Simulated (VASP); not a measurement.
**Ir: single point with r2SCAN**

The system is Ir.

```
Ir
1.0
    -1.54367    1.54367    1.54367
     1.54367   -1.54367    1.54367
     1.54367    1.54367   -1.54367
Ir
1
Direct
  0.00000 0.00000 0.00000
```

This isn't the form of Ir at room conditions, which is fcc.

```
Program             : VASP 6.6.1
Task                : single point
Functional          : r2SCAN
Potentials or basis : VASP PAW PBE potentials, release 64 (Ir)
Cutoff              : 550 eV
k mesh              : 10 × 10 × 10
Occupations         : gaussian, width 0.1 eV
Spin                : no spin polarisation
```

```json
{
 "Pressure": "2.3 GPa",
 "Band gap on the k mesh": "zero (an odd number of electrons rules out a gap without spin polarisation)"
}
```

Levels at points of the mesh, in eV from the Fermi level:
```csv
k point,band 2,band 3,band 4,band 5,band 6,band 7
"(0.00, 0.00, 0.00)",-3.62,-3.62,-3.62,-0.56,-0.56,17.92
"(0.50, 0.00, 0.00)",-5.49,-0.72,-0.06,0.02,2.32,8.28
"(0.50, 0.50, 0.50)",-7.18,1.61,1.61,1.61,8.35,8.35
```

Run time: 40 s on 1 thread of Intel Xeon 8481C, on a shared host, peak memory 0.13 GiB.

Caveat: the PAW data sets were made with another functional, which shifts forces and pressure a little; spin-orbit coupling is left out, which moves the levels of the heavy elements.
